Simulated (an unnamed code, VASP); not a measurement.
**Two plane-wave programs on Au**

```
Au
1.0
     1.32687   -2.36859    0.00000
     1.32687    2.36859    0.00000
     0.00000    0.00000    5.42113
Au
2
Direct
  0.66386 0.33614 0.25000
  0.33614 0.66386 0.75000
```

Alike in both runs: task single point; functional PBEsol; k mesh 26 × 26 × 14; occupations gaussian, width 0.15 eV; no spin polarisation.

|  | VASP | unnamed code |
| --- | --- | --- |
| version | VASP 6.6.1 | unnamed code |
| potentials or method | VASP PAW PBE potentials, release 64 (Au) | scalar-relativistic, plane waves, PAW |
| plane-wave cutoff (eV) | 520 | 420 |
| valence electrons in the cell | 22 | 38 |

VASP gave:

- gap on the k mesh at the Fermi level (eV): none
- pressure (GPa): 9.3
- traceless stress, the component that is largest in VASP (GPa): -15.34
- rms of the force components (eV/Å): 0.005

Task: Estimate the unnamed code's values.

Result: gap on the k mesh at the Fermi level (eV): none; pressure (GPa): 9.5; traceless stress, the component that is largest in VASP (GPa): -15.41; rms of the force components (eV/Å): 0.005.

VASP's potentials were made for PBE, not for PBEsol. Atom by atom the forces differ by 0.000 eV/Å (rms over components). A gap of «none» marks a metal or a gap that the smearing closes. VASP's potentials hold 22 valence electrons a cell and the unnamed code's 38, so a difference there can come from the potentials and not from the codes.

Spin-orbit coupling is off throughout.

How long it took:

|  | VASP | unnamed code |
| --- | --- | --- |
| wall time | not given | 25 s |
| run on | 1 core | 1 thread |
| processor | virtual AMD Turin | Intel Xeon 6975P-C (Granite Rapids) |
| launch command | `mpirun -np 1 vasp_std > vasp.out` | `dft run input.yaml --threads 1 --pin off --max-ram 2560MiB --backend cpu --events-out ev --progress --plain --runs-dir out` |

Each run was timed once on a host shared with other jobs, which can slow it. A run may also have computed things that aren't shown. The unnamed code was a development build.
